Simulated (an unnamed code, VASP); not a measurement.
**WSeS in VASP and in the unnamed code**

INCAR

```
SYSTEM = WSeS
PREC = Accurate
ENCUT = 400
EDIFF = 1E-6
ISMEAR = 0
SIGMA = 0.04
LREAL = .False.
LASPH = .True.
NELM = 120
ALGO = Normal
ISIF = 2
LWAVE = .False.
LCHARG = .False.
LDIPOL = .True.
IDIPOL = 3
DIPOL = 0.5 0.5 0.426
GGA = PS
IVDW = 13
NBANDS = 20
GGA_COMPAT = .False.
NELMDL = -8
```

KPOINTS

```
Automatic mesh
0
Gamma
  12 12 1
  0 0 0
```

POSCAR

```
WSeS
1.0
    3.1835515776      0.0000000000      0.0000000000
   -1.5917757888      2.7570365405      0.0000000000
    0.0000000000      0.0000000000     21.4000000000
S W Se
1 1 1
Direct
    0.6666666667      0.3333333333      0.3512568665
    0.3333333333      0.6666666667      0.4231919559
    0.6666666667      0.3333333333      0.5033414233
```

Input for the unnamed code:

```yaml
crystal:
  lattice:
    - [3.1835515776, 0.0, 0.0]
    - [-1.5917757888, 2.7570365405, 0.0]
    - [0.0, 0.0, 21.4]
  atoms:
    - { symbol: S, position: [0.6666666667, 0.3333333333, 0.3512568665] }
    - { symbol: W, position: [0.3333333333, 0.6666666667, 0.4231919559] }
    - { symbol: Se, position: [0.6666666667, 0.3333333333, 0.5033414233] }
basis:
  ecutwfc: 420
kpoints:
  mp_grid: { grid: [12, 12, 1] }
hamiltonian:
  xc: pbesol
  dispersion: d4
  pseudopotentials: { kind: paw, paw: { folder: soft_1 } }
scf:
  occupations: { method: gaussian, width: 0.04 }
  n_extra_bands: 7
  max_iter: 160
output:
  forces: true
  eigenvalues: true
efield:
  axis: 3
  dipole_correction: true
```

Alike in both runs: task single point; functional PBEsol; dispersion D4; k mesh 12 × 12 × 1; occupations gaussian, width 0.04 eV; no spin polarisation.

```csv
,VASP,unnamed code
version,VASP 6.6.1,unnamed code
potentials or method,"VASP PAW PBE potentials, release 64 (S, W_sv, Se)","scalar-relativistic, plane waves, PAW"
plane-wave cutoff (eV),400,420
valence electrons in the cell,26,36
```

```tsv
	VASP	unnamed code	unnamed code less VASP
gap on the k mesh at the Fermi level (eV)	1.79	1.79	-0.001
least direct gap on the mesh (eV)	1.94	1.94	+0.001
rms of the force components (eV/Å)	0.012	0.019	+0.0075
```

VASP's potentials were made for PBE, not for PBEsol, and the unnamed code warns of the same on its side. Atom by atom the forces differ by 0.025 eV/Å (rms over components). VASP's potentials hold 26 valence electrons a cell and the unnamed code's 36, so a difference there can come from the potentials and not from the codes. The unnamed code's warnings: published levels not confirmed.

Neither program's run includes spin-orbit coupling.

Cost of the runs:

|  | VASP | unnamed code |
| --- | --- | --- |
| wall time | not given | 6.3 s |
| run on | 1 core | 2 threads |
| processor | Intel Xeon 8481C | Arm Neoverse V2 |
| launch command | `mpirun -np 1 vasp_std > vasp.out` | `dft run input.yaml --threads 2 --pin off --max-ram 5120MiB --backend cpu --events-out ev --progress --plain --runs-dir out` |

Each time is that of a single run on a shared host, so it is rough. A time includes anything else that the run computed. The unnamed code was a development build. These times show the scale of the cost.
